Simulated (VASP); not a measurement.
# Cd (P6_3/mmc) in VASP: further runs

Cd is run at these levels: r2SCAN, PBEsol; tasks: single point.

Everything below comes from runs of VASP 6.6.1. Logs are shortened: lines on timing, memory, paths and dates and some standing lists are left out, and cuts for length are marked.

## (1) The cell of the first run

Symmetry: P6_3/mmc, No. 194, hexagonal system. The conventional cell has a = 2.972 Å, b = 2.972 Å, c = 5.460 Å, α = 90.00°, β = 90.00°, γ = 120.00°. Within 3.9 Å of Cd (site symmetry -6m2) lie 12 Cd at 2.97 to 3.22 Å.

## (2) Single point, r2SCAN

POSCAR reads:

```
Cd
1.0
    2.9720850000      0.0000000000      0.0000000000
   -1.4860430000      2.5739010000      0.0000000000
    0.0000000000      0.0000000000      5.4596800000
Cd
2
Direct
    0.3333330000      0.6666670000      0.2500000000
    0.6666670000      0.3333330000      0.7500000000
```

INCAR.step1 reads:

```
  ALGO = Normal
  EDIFF = 1E-5
  ENCUT = 550
  GGA = PE
  GGA_COMPAT = False
  ISMEAR = -1
  LASPH = True
  LCHARG = False
  LREAL = False
  LWAVE = True
  NBANDS = 19
  NELM = 120
  PREC = Accurate
  SIGMA = 0.05
```

INCAR.step2 reads:

```
  ALGO = Normal
  EDIFF = 1E-6
  ENCUT = 550
  GGA_COMPAT = False
  ISIF = 2
  ISMEAR = -1
  ISTART = 1
  LASPH = True
  LCHARG = True
  LELF = True
  LMIXTAU = True
  LREAL = False
  LVHAR = True
  LWAVE = False
  METAGGA = R2SCAN
  NBANDS = 19
  NELM = 120
  PREC = Accurate
  SIGMA = 0.05
```

KPOINTS reads:

```
k-points
0
Gamma
  10 10 5
```

Potentials or basis: VASP PAW PBE potentials, release 64 (Cd).

Launch:

```sh
$ cat potpaw_PBE.64/Cd/POTCAR > POTCAR
$ cp INCAR.step1 INCAR
$ mpirun -np 1 vasp_std > vasp.out
$ cp INCAR.step2 INCAR
$ mpirun -np 1 vasp_std > vasp.out
```

OUTCAR:

```text
EDIFF = 1E-6
   ENCUT = 550
   ISIF = 2
   ISMEAR = -1
   ISTART = 1
   LASPH = True
   LREAL = False
   METAGGA = R2SCAN
   NELM = 120
   PREC = Accurate

 ion  position               nearest neighbor table
   1  0.333  0.667  0.250-   2 3.22   2 3.22   2 3.22   2 3.22   2 3.22   2 3.22
   2  0.667  0.333  0.750-   1 3.22   1 3.22   1 3.22   1 3.22   1 3.22   1 3.22

  LATTYP: Found a hexagonal cell.
 ALAT       =     2.9720850000
 C/A-ratio  =     1.8369864926

  Lattice vectors:

 A1 = (   2.9720850000,   0.0000000000,   0.0000000000)
 A2 = (  -1.4860430000,   2.5739010000,   0.0000000000)
 A3 = (   0.0000000000,   0.0000000000,   5.4596800000)

Analysis of symmetry for initial positions (statically):
=====================================================================
 Subroutine PRICEL returns:
 Original cell was already a primitive cell.

 Routine SETGRP: Setting up the symmetry group for a
 hexagonal supercell.

 Subroutine GETGRP returns: Found 24 space group operations
 (whereof 12 operations were pure point group operations)
 out of a pool of 24 trial point group operations.

The static configuration has the point symmetry D_3d.
 The point group associated with its full space group is D_6h.

Analysis of symmetry for dynamics (positions and initial velocities):
=====================================================================
 Subroutine PRICEL returns:
 Original cell was already a primitive cell.

 Routine SETGRP: Setting up the symmetry group for a
 hexagonal supercell.

 Subroutine GETGRP returns: Found 24 space group operations
 (whereof 12 operations were pure point group operations)
 out of a pool of 24 trial point group operations.

The dynamic configuration has the point symmetry D_3d.
 The point group associated with its full space group is D_6h.

 Subroutine INISYM returns: Found 24 space group operations
 (whereof 12 operations are pure point group operations),
 and found     1 'primitive' translations

----------------------------------------------------------------------------------------

                                     Primitive cell

  volume of cell :      41.7657

  direct lattice vectors                    reciprocal lattice vectors
     2.972085000  0.000000000  0.000000000     0.336464132  0.194257731  0.000000000
    -1.486043000  2.573901000  0.000000000     0.000000000  0.388515331  0.000000000
     0.000000000  0.000000000  5.459680000     0.000000000  0.000000000  0.183160918

  length of vectors
     2.972085000  2.972085153  5.459680000     0.388515351  0.388515331  0.183160918

  position of ions in fractional coordinates (direct lattice)
     0.333333000  0.666667000  0.250000000
     0.666667000  0.333333000  0.750000000

  ion indices of the primitive-cell ions
   primitive index   ion index
                 1           1
                 2           2

----------------------------------------------------------------------------------------

 KPOINTS: k-points

Automatic generation of k-mesh.
 Grid dimensions read from file:
 generate k-points for:   10   10    5

 Generating k-lattice:

  Cartesian coordinates                     Fractional coordinates (reciprocal lattice)
     0.033646413  0.019425773  0.000000000     0.100000000  0.000000000  0.000000000
     0.000000000  0.038851533  0.000000000     0.000000000  0.100000000  0.000000000
     0.000000000  0.000000000  0.036632184     0.000000000  0.000000000  0.200000000

  Length of vectors
     0.038851535  0.038851533  0.036632184

  Shift w.r.t. Gamma in fractional coordinates (k-lattice)
     0.000000000  0.000000000  0.000000000

 Subroutine IBZKPT returns following result:
 ===========================================

 Found     42 irreducible k-points:

 Following reciprocal coordinates:
            Coordinates               Weight
  0.000000  0.000000  0.000000      1.000000
  0.100000  0.000000  0.000000      6.000000
  0.200000  0.000000  0.000000      6.000000
  0.300000  0.000000  0.000000      6.000000
  0.400000  0.000000  0.000000      6.000000
  0.500000  0.000000  0.000000      3.000000
[... 16 lines left out ...]
  0.300000  0.100000  0.200000     24.000000
  0.400000  0.100000  0.200000     24.000000
 [... further k-points ...]
   k-points           NKPTS =     42   k-points in BZ     NKDIM =     42   number of bands    NBANDS=     19
   number of dos      NEDOS =    301   number of ions     NIONS =      2
   total plane-waves  NPLWV =  24192
   dimension x,y,z NGX =    24 NGY =   24 NGZ =   42
   dimension x,y,z NGXF=    48 NGYF=   48 NGZF=   84
   ions per type =               2
   NGX,Y,Z   is equivalent  to a cutoff of  13.42, 13.42, 12.79 a.u.
   NGXF,Y,Z  is equivalent  to a cutoff of  26.85, 26.85, 25.58 a.u.
 SYSTEM =  unknown system
   PREC   = accura    normal or accurate (medium, high low for compatibility)
   ISTART =      1    job   : 0-new  1-cont  2-samecut
   ICHARG =      0    charge: 1-file 2-atom 10-const
   ISPIN  =      1    spin polarized calculation?
   LNONCOLLINEAR =      F non collinear calculations
   LSORBIT =      F    spin-orbit coupling
   LASPH  =      T    aspherical Exc in radial PAW
   ENCUT  =  550.0 eV  40.42 Ry    6.36 a.u.   5.68  5.68 10.44*2*pi/ulx,y,z
   NELM   =    120;   NELMIN=  2; NELMDL=  0     # of ELM steps
   EDIFF  = 0.1E-05   stopping-criterion for ELM
   LREAL  =      F    real-space projection
   EDIFFG = 0.1E-04   stopping-criterion for IOM
   NSW    =      0    number of steps for IOM
   IBRION =     -1    ionic relax: 0-MD 1-quasi-New 2-CG
   NFREE  =      0    steps in history (QN), initial steepest desc. (CG)
   ISIF   =      2    stress and relaxation
   ISYM   =      2    0-nonsym 1-usesym 2-fastsym
   POTIM  = 0.5000    time-step for ionic-motion
   TEBEG  =    0.0;   TEEND  =   0.0 temperature during run
   PSTRESS=    0.0 pullay stress
   NELECT =      24.0000    total number of electrons
   NUPDOWN=      -1.0000    fix difference up-down
   EMIN   =  10.00;   EMAX   =-10.00  energy-range for DOS
   EFERMI =   0.00;   METHOD = LEGACY
   ISMEAR =    -1;   SIGMA  =   0.05  broadening in eV -4-tet -1-fermi 0-gaus
   EFERMI_NEDOS =   21; number of points for ismear=-14 and -15
   IALGO  =     38    algorithm
   IMIX   =      4    mixing-type and parameters
     AMIX     =   0.40;   BMIX     =  1.00
     AMIX_MAG =   1.60;   BMIX_MAG =  1.00
  volume/ion in A,a.u.               =      20.88       140.92
  Fermi-wavevector in a.u.,A,eV,Ry     =   1.361043  2.571998 25.203948  1.852438
  Thomas-Fermi vector in A             =   2.487653
   LORBIT       =      0    0 simple, 1 ext, 2 COOP (PROOUT), +10 PAW based schemes
   METAGGA = R2SCAN    functional components
   LHFCALC =     F    Hartree Fock is set to
   AEXX    =    0.0000 exact exchange contribution
   IVDW    =     0    specifies the selected vdW correction
   LEPSILON=     F    determine dielectric tensor
   LRPA    =     F    only Hartree local field effects (RPA)
 non-spin polarized calculation
  energy-cutoff  :      550.00
  volume of cell :       41.77
 maximum number of plane-waves:      1239
 NGX is ok and might be reduce to    24

 number of electron      23.9999997 magnetization

 Free energy of the ion-electron system (eV)
  ---------------------------------------------------
  ext. energy  EPLUGINS =         0.00000000
  ---------------------------------------------------
  free energy    TOTEN  =       -40.19160035 eV

  energy without entropy =      -40.18848930  energy(sigma->0) =      -40.19004482

 E-fermi :   3.1937     XC(G=0): -12.0203

 val. band max:        3.1508659529   @ k =   0.1000   0.0000   0.2000
 cond. band min:       3.2277443944   @ k =   0.4000   0.0000   0.0000
 fundamental gap:      0.0768784414
 Fermi energy:         3.1937343957

 k-point     1 :       0.0000    0.0000    0.0000
  band No.  band energies     occupation
      1      -7.3019      2.00000
      2      -6.9540      2.00000
      3      -6.5839      2.00000
      4      -6.5839      2.00000
      5      -6.5192      2.00000
      6      -6.5192      2.00000
[... 11 lines left out ...]
     18      19.5496      0.00000
     19      19.7133      0.00000

 k-point     2 :       0.1000    0.0000    0.0000
  band No.  band energies     occupation
      1      -7.2007      2.00000
      2      -6.8673      2.00000
      3      -6.6213      2.00000
      4      -6.5535      2.00000
      5      -6.4879      2.00000
      6      -6.4274      2.00000
[... 11 lines left out ...]
     18      19.5229      0.00000
     19      20.1818      0.00000

 k-point     3 :       0.2000    0.0000    0.0000
  band No.  band energies     occupation
      1      -7.0926      2.00000
      2      -6.7824      2.00000
      3      -6.7106      2.00000
      4      -6.4585      2.00000
      5      -6.4165      2.00000
      6      -6.2289      2.00000
[... 11 lines left out ...]
     18      17.1085      0.00000
     19      17.3011      0.00000

 k-point     4 :       0.3000    0.0000    0.0000
  band No.  band energies     occupation
      1      -7.2267      2.00000
      2      -6.9691      2.00000
      3      -6.7492      2.00000
      4      -6.4858      2.00000
      5      -6.3280      2.00000
      6      -6.2891      2.00000
[... 11 lines left out ...]
     18      16.7280      0.00000
     19      18.2165      0.00000

 k-point     5 :       0.4000    0.0000    0.0000
  band No.  band energies     occupation
      1      -7.3776      2.00000
      2      -7.1287      2.00000
      3      -6.9902      2.00000
      4      -6.4643      2.00000
      5      -6.3599      2.00000
      6      -6.3160      2.00000
[... 11 lines left out ...]
     18      16.4556      0.00000
     19      17.4323      0.00000

 k-point     6 :       0.5000    0.0000    0.0000
  band No.  band energies     occupation
      1      -7.4371      2.00000
      2      -7.1890      2.00000
      3      -7.0756      2.00000
      4      -6.5143      2.00000
      5      -6.3861      2.00000
      6      -6.2544      2.00000
[... 11 lines left out ...]
     18      16.3687      0.00000
     19      16.9945      0.00000

 k-point     7 :       0.1000    0.1000    0.0000
  band No.  band energies     occupation
      1      -7.0473      2.00000
      2      -6.8150      2.00000
      3      -6.6215      2.00000
      4      -6.6038      2.00000
      5      -6.3264      2.00000
      6      -6.2822      2.00000
[... 11 lines left out ...]
     18      18.5419      0.00000
     19      18.6660      0.00000

 k-point     8 :       0.2000    0.1000    0.0000
  band No.  band energies     occupation
      1      -7.0397      2.00000
      2      -6.7985      2.00000
      3      -6.6551      2.00000
      4      -6.5963      2.00000
      5      -6.4038      2.00000
      6      -6.3838      2.00000
[... 256 lines left out ...]
 k-point    20 :       0.5000    0.0000    0.2000
  band No.  band energies     occupation
      1      -7.4058      2.00000
      2      -7.2443      2.00000
      3      -7.0598      2.00000
      4      -6.6887      2.00000
      5      -6.3321      2.00000
      6      -6.1285      2.00000
[... 11 lines left out ...]
     18      16.0324      0.00000
     19      16.4252      0.00000

 k-point    21 :       0.1000    0.1000    0.2000
  band No.  band energies     occupation
      1      -7.0167      2.00000
      2      -6.8052      2.00000
      3      -6.6706      2.00000
      4      -6.6269      2.00000
      5      -6.3922      2.00000
      6      -6.3055      2.00000
[... 11 lines left out ...]
     18      16.8678      0.00000
     19      19.6922      0.00000

 k-point    22 :       0.2000    0.1000    0.2000
  band No.  band energies     occupation
      1      -7.0158      2.00000
      2      -6.8191      2.00000
      3      -6.7115      2.00000
      4      -6.5939      2.00000
      5      -6.4819      2.00000
      6      -6.3007      2.00000
[... 11 lines left out ...]
     18      15.4298      0.00000
     19      17.6790      0.00000

 k-point    23 :       0.3000    0.1000    0.2000
  band No.  band energies     occupation
      1      -7.1781      2.00000
      2      -7.0122      2.00000
      3      -6.8657      2.00000
      4      -6.6228      2.00000
      5      -6.3726      2.00000
      6      -6.2426      2.00000
[... 11 lines left out ...]
     18      14.3813      0.00000
     19      16.8995      0.00000

 k-point    24 :       0.4000    0.1000    0.2000
  band No.  band energies     occupation
      1      -7.2844      2.00000
      2      -7.1416      2.00000
      3      -6.9834      2.00000
      4      -6.6703      2.00000
      5      -6.3981      2.00000
      6      -6.1288      2.00000
[... 11 lines left out ...]
     18      13.8008      0.00000
     19      17.4524      0.00000

 [... further k-points ...]
[... 5 lines left out ...]
  --------------------------------------------------------------------------------------
  -------------------------------------------------------------------------------------
  Total        0.5706246      0.5706246      0.8764808     -0.0000001     -0.0000000      0.0000000
  in kB       21.8897517     21.8897497     33.6227101     -0.0000043     -0.0000000      0.0000000
  external PRESSURE =      25.8007372 kB  Pullay stress =       0.0000000 kB

 VOLUME and BASIS-vectors are now :
 -----------------------------------------------------------------------------
  energy-cutoff  :      550.00
  volume of cell :       41.77
      direct lattice vectors                 reciprocal lattice vectors
     2.972085000  0.000000000  0.000000000     0.336464132  0.194257731  0.000000000
    -1.486043000  2.573901000  0.000000000     0.000000000  0.388515331  0.000000000
     0.000000000  0.000000000  5.459680000     0.000000000  0.000000000  0.183160918

 POSITION                                       TOTAL-FORCE (eV/Angst)
 -----------------------------------------------------------------------------------
     -0.00000      1.71593      1.36492        -0.000000     -0.000000      0.000000
      1.48604      0.85797      4.09476         0.000000      0.000000      0.000000
 -----------------------------------------------------------------------------------
    total drift:                               -0.000171      0.000081      0.000002

  FREE ENERGIE OF THE ION-ELECTRON SYSTEM (eV)
  ---------------------------------------------------
  free  energy   TOTEN  =       -40.1916003479 eV

  energy  without entropy=      -40.1884892959  energy(sigma->0) =      -40.19004482
```

Wall time 63 s (1 thread of Intel Xeon 8481C, shared host); peak memory 0.18 GiB.

What came out:

```yaml
Free_energy: -40.1916 eV
Pressure: 2.6 GPa
Band_gap_on_the_k_mesh: zero (bands 12 and 13 overlap by 3.92 eV)
```

Stress tensor (GPa, compression positive):
```
2.19 0.00 0.00
0.00 2.19 0.00
0.00 0.00 3.36
```

Caveat: the PAW data sets were made with another functional, which shifts forces and pressure a little.

## (3) Single point, PBEsol

INCAR reads:

```
SYSTEM = Cd
PREC = Accurate ; ENCUT = 500
EDIFF = 1E-6 ; ISMEAR = -1
SIGMA = 0.05 ; LREAL = .FALSE.
LASPH = .TRUE. ; NELM = 120
ALGO = Normal ; ISIF = 2
LWAVE = .FALSE. ; LCHARG = .FALSE.
GGA = PS ; NBANDS = 19
GGA_COMPAT = .FALSE.
```

KPOINTS reads:

```
regular mesh
0
G
  10 10 5
  0 0 0
```

POSCAR is that of step 2.

Potentials or basis: VASP PAW PBE potentials, release 64 (Cd).

Launch:

```sh
$ cat potpaw_PBE.64/Cd/POTCAR > POTCAR
$ mpirun -np 1 vasp_std > vasp.out
```

OUTCAR:

```text
SYSTEM = Cd
   PREC = Accurate
   ENCUT = 500
   EDIFF = 1E-6
   ISMEAR = -1
   LREAL = .FALSE.
   LASPH = .TRUE.
   NELM = 120
   ISIF = 2
   GGA = PS

 ion  position               nearest neighbor table
   1  0.333  0.667  0.250-   2 3.22   2 3.22   2 3.22   2 3.22   2 3.22   2 3.22
   2  0.667  0.333  0.750-   1 3.22   1 3.22   1 3.22   1 3.22   1 3.22   1 3.22

  LATTYP: Found a hexagonal cell.
 ALAT       =     2.9720850000
 C/A-ratio  =     1.8369864926

  Lattice vectors:
[... 191 lines left out ...]
      2      -6.5866      2.00000
      3      -6.2282      2.00000
      4      -6.2282      2.00000
      5      -6.1646      2.00000
      6      -6.1646      2.00000
[... 505 lines left out ...]
      6      -5.7681      2.00000
[... 11 lines left out ...]
     18      13.1294      0.00000
     19      16.5869      0.00000

 [... further k-points ...]
[... 5 lines left out ...]
  --------------------------------------------------------------------------------------
  -------------------------------------------------------------------------------------
  Total        0.0076661      0.0076661      0.2495188     -0.0000000      0.0000000      0.0000000
  in kB        0.2940790      0.2940790      9.5717997     -0.0000001      0.0000000      0.0000000
  external PRESSURE =       3.3866526 kB  Pullay stress =       0.0000000 kB

 VOLUME and BASIS-vectors are now :
 -----------------------------------------------------------------------------
  energy-cutoff  :      500.00
  volume of cell :       41.77
      direct lattice vectors                 reciprocal lattice vectors
     2.972085000  0.000000000  0.000000000     0.336464132  0.194257731  0.000000000
    -1.486043000  2.573901000  0.000000000     0.000000000  0.388515331  0.000000000
     0.000000000  0.000000000  5.459680000     0.000000000  0.000000000  0.183160918

 POSITION                                       TOTAL-FORCE (eV/Angst)
 -----------------------------------------------------------------------------------
     -0.00000      1.71593      1.36492         0.000000      0.000000      0.000000
      1.48604      0.85797      4.09476        -0.000000     -0.000000      0.000000
 -----------------------------------------------------------------------------------
    total drift:                               -0.000171      0.000083      0.000002

  FREE ENERGIE OF THE ION-ELECTRON SYSTEM (eV)
  ---------------------------------------------------
  free  energy   TOTEN  =        -2.4141360199 eV

  energy  without entropy=       -2.4115351559  energy(sigma->0) =       -2.41283559
```

OSZICAR:

```text
N       E                     dE             d eps       ncg     rms          rms(c)
DAV:   1     0.172325415671E+03    0.17233E+03   -0.12873E+04  1596   0.124E+03
DAV:   2     0.129769749416E+01   -0.17103E+03   -0.16511E+03  1656   0.331E+02
DAV:   3    -0.259329072210E+01   -0.38910E+01   -0.38839E+01  1833   0.569E+01
DAV:   4    -0.259988522524E+01   -0.65945E-02   -0.65940E-02  1806   0.220E+00
DAV:   5    -0.259990452905E+01   -0.19304E-04   -0.19303E-04  1760   0.117E-01    0.474E+00
DAV:   6    -0.242825196012E+01    0.17165E+00   -0.39553E-01  1749   0.781E+00    0.377E+00
DAV:   7    -0.241593095686E+01    0.12321E-01   -0.31935E-02  1796   0.168E+00    0.199E+00
DAV:   8    -0.241410140122E+01    0.18296E-02   -0.33757E-03  1697   0.723E-01    0.967E-02
DAV:   9    -0.241411529932E+01   -0.13898E-04   -0.21116E-05  1808   0.494E-02    0.445E-02
DAV:  10    -0.241413609494E+01   -0.20796E-04   -0.14429E-05  1731   0.403E-02    0.356E-03
DAV:  11    -0.241413601995E+01    0.74991E-07   -0.12583E-07   939   0.360E-03
   1 F= -.24141360E+01 E0= -.24128356E+01  d E =-.260086E-02
```

stdout:

```text
POSCAR found type information on POSCAR Cd
 POSCAR found :  1 types and       2 ions
 scaLAPACK will be used
 -----------------------------------------------------------------------------
|                                                                             |
|                                                                             |
|     You enforced a specific xc type in the INCAR file but a different       |
|     I HOPE YOU KNOW WHAT YOU ARE DOING!                                     |
|                                                                             |
 -----------------------------------------------------------------------------

 LDA part: xc-table for (Slater+PW92), standard interpolation
 POSCAR, INCAR and KPOINTS ok, starting setup
 FFT: planning ... GRIDC
 FFT: planning ... GRID_SOFT
 FFT: planning ... GRID
 WAVECAR not read
 entering main loop
```

It took 12 s on 1 thread of Intel Xeon 8481C, shared host; peak memory 0.17 GiB.

What came out:

```yaml
Free_energy: -2.4141 eV
Pressure: 0.3 GPa
Band_gap_on_the_k_mesh: zero (bands 12 and 13 overlap by 3.79 eV)
```

Stress tensor (GPa, compression positive):
```
0.03 0.00 0.00
0.00 0.03 0.00
0.00 0.00 0.96
```

Caveat: the PAW data sets were made with another functional, which shifts forces and pressure a little.

The gap in the log of VASP goes by the Fermi energy; the results here count the filled bands.